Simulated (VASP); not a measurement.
A run of VASP 6.6.1 is set up as follows.

INCAR

```
PREC     = Accurate       # precision mode
ENCUT    = 500            # plane-wave cutoff, eV
EDIFF    = 1E-6           # SCF threshold, eV
ISMEAR   = 0              # smearing method
SIGMA    = 0.05           # smearing width, eV
LREAL    = False          # projectors in reciprocal space
LASPH    = True           # aspherical terms in the spheres
NELM     = 120            # most SCF steps
ALGO     = Normal         # electronic algorithm
ISIF     = 2              # what is computed and relaxed
LWAVE    = False          # write WAVECAR
LCHARG   = False          # write CHGCAR
GGA      = PE             # functional
NBANDS   = 15             # bands
GGA_COMPAT= False
```

File KPOINTS:

```
Automatic mesh
0
Gamma
  4 4 4
```

File POSCAR:

```
RaTe
1.0
    0.0000000000      3.8775302016      3.8775302016
    3.8775302016      0.0000000000      3.8775302016
    3.8775302016      3.8775302016      0.0000000000
Ra Te
1 1
Direct
    0.5000000000      0.5000000000      0.5000000000
    0.0000000000      0.0000000000      0.0000000000
```

Potentials or basis: VASP PAW PBE potentials, release 64 (Ra_sv, Te).

Launch:

```sh
$ cat potpaw_PBE.64/Ra_sv/POTCAR potpaw_PBE.64/Te/POTCAR > POTCAR
$ mpirun -np 1 vasp_std > vasp.out
```

Problem. Predict the pressure.

Solution. -3.4 GPa.

Problem. Predict the band gap on the k mesh.

Solution. 1.70 eV.

Caveat: the cell stands under tension; spin-orbit coupling is left out, which moves the levels of the heavy elements. A k mesh can miss the band edges.

The PBE single point behind this (2 atoms in its input) took 24 s on one MPI rank of Intel Xeon Platinum 8259CL (Skylake/Cascade Lake). The host was shared with other jobs.
